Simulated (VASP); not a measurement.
A run of VASP 6.6.1 is set up as follows.

INCAR

```
ALGO     = Normal         # electronic algorithm
DIPOL    = 0.5 0.5 0.309
EDIFF    = 1E-6           # SCF threshold, eV
ENCUT    = 520            # plane-wave cutoff, eV
GGA      = PS             # functional
GGA_COMPAT= False        
IDIPOL   = 3            
ISIF     = 2              # what is computed and relaxed
ISMEAR   = -1             # smearing method
IVDW     = 12             # dispersion correction
LASPH    = True           # aspherical terms in the spheres
LCHARG   = True           # write CHGCAR
LDIPOL   = True         
LELF     = True           # ELF
LREAL    = False          # projectors in reciprocal space
LVACPOTAV= True         
LVHAR    = True         
LWAVE    = False          # write WAVECAR
NBANDS   = 20             # bands
NELM     = 120            # most SCF steps
NELMDL   = -8           
PREC     = Accurate       # precision mode
SIGMA    = 0.02           # smearing width, eV
```

The input KPOINTS:

```
k-points
0
Gamma
  6 6 1
```

The input POSCAR:

```
PbO2
1.0
    3.2266568574      0.0000000000      0.0000000000
   -1.6133284287      2.7943668078      0.0000000000
    0.0000000000      0.0000000000     29.1605373616
Pb O
1 2
Direct
    0.3333333333      0.6666666667      0.3086362877
    0.6666666667      0.3333333333      0.3521443905
    0.6666666667      0.3333333333      0.2651281850
```

Potentials or basis: VASP PAW PBE potentials, release 64 (Pb_d, O).

Run with:

```console
$ cat potpaw_PBE.64/Pb_d/POTCAR potpaw_PBE.64/O/POTCAR > POTCAR
$ mpirun -np 1 vasp_std > vasp.out
```

(1) What does it give for the work function of the upper face?

(2) Predict the work function of the lower face.

(3) Estimate the largest force.

Answers

(1) 8.34 eV.

(2) 8.34 eV.

(3) 0.114 eV/Å.

Caveat: the k points lie up to 0.37 Å⁻¹ apart; the PAW data sets were made with another functional, which shifts forces and pressure a little.

Timing: the PBEsol+D3(BJ) single point behind this (3 atoms in its input) took 31 s on one MPI rank of Intel Xeon 6975P-C (Granite Rapids). The host was shared, so the time is rough.
